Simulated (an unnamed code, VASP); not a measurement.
**SnS2 in VASP and in the unnamed code**

File INCAR:

```
SYSTEM = SnS2
PREC = Accurate ; ENCUT = 400
EDIFF = 1E-8 ; ISMEAR = -1
SIGMA = 0.01 ; LREAL = .False.
LASPH = .True. ; NELM = 120
ALGO = Normal ; ISIF = 2
LWAVE = .False. ; LCHARG = .False.
GGA = PE ; LEFG = .True.
NBANDS = 20 ; GGA_COMPAT = .False.
```

KPOINTS

```
Automatic mesh
0
Gamma
  10 10 6
  0 0 0
```

POSCAR

```
SnS2
1.0
    3.4903513316      0.0000000000      0.0000000000
   -1.7451756658      3.0227329213      0.0000000000
    0.0000000000      0.0000000000      5.4940000000
Sn S
1 2
Direct
    0.0000000000      0.0000000000      0.0000000000
    0.6666666667      0.3333333333      0.2639000000
    0.3333333333      0.6666666667      0.7361000000
```

Input for the unnamed code:

```yaml
crystal:
  lattice:
    - [3.4903513316, 0.0, 0.0]
    - [-1.7451756658, 3.0227329213, 0.0]
    - [0.0, 0.0, 5.494]
  atoms:
    - { symbol: Sn, position: [0.0, 0.0, 0.0] }
    - { symbol: S, position: [0.6666666667, 0.3333333333, 0.2639] }
    - { symbol: S, position: [0.3333333333, 0.6666666667, 0.7361] }
kpoints:
  mp_grid: { grid: [10, 10, 6] }
scf:
  occupations: { method: fermi_dirac, width: 0.01 }
hamiltonian:
  xc: pbe
  pseudopotentials: { kind: paw }
output:
  forces: true
  stress: true
  eigenvalues: true
  efg: { contact_densities: true }
```

Change from the starting cell: equal xx and yy strain of -3 %, PAW files.

Alike in both runs: task electric field gradients; functional PBE; k mesh 10 × 10 × 6; occupations fermi-dirac, width 0.01 eV; no spin polarisation.

|  | VASP | unnamed code |
| --- | --- | --- |
| version | VASP 6.6.1 | unnamed code |
| potentials or method | VASP PAW PBE potentials, release 64 (Sn_d, S) | PAW with the unnamed code's default frozen-core files, scalar-relativistic |
| plane-wave cutoff (eV) | 400 | 420 |
| valence electrons in the cell | 26 | 26 |

|  | VASP | unnamed code | unnamed code less VASP |
| --- | --- | --- | --- |
| gap on the k mesh at the Fermi level (eV) | 1.38 | 1.36 | -0.019 |
| pressure (GPa) | 17.2 | 17.4 | +0.19 |
| traceless stress, the component that is largest in VASP (GPa) | -1.80 | -1.83 | -0.039 |
| rms of the force components (eV/Å) | 0.462 | 0.467 | +0.0051 |
| size of Vzz on the site where it differs most (V/Å²) | 9.2 | 4.8 | -4.40 |

Atom by atom the forces differ by 0.005 eV/Å (rms over components). The functional is the same, so the differences come from potentials, cutoffs and numerics.

How long it took:

|  | VASP | unnamed code |
| --- | --- | --- |
| wall time | not given | 4.1 s |
| run on | 1 core | 1 thread |
| processor | Intel Xeon Platinum 8488C (Sapphire Rapids) | Intel Xeon 6975P-C (Granite Rapids) |
| launch command | `mpirun -np 1 vasp_std > vasp.out` | `dft run input.yaml --threads 1 --pin off --max-ram 4096MiB --backend cpu --events-out ev --progress --plain --runs-dir out` |

Each time is that of a single run on a shared host, so it is rough. A time includes anything else that the run computed. The unnamed code was a development build.
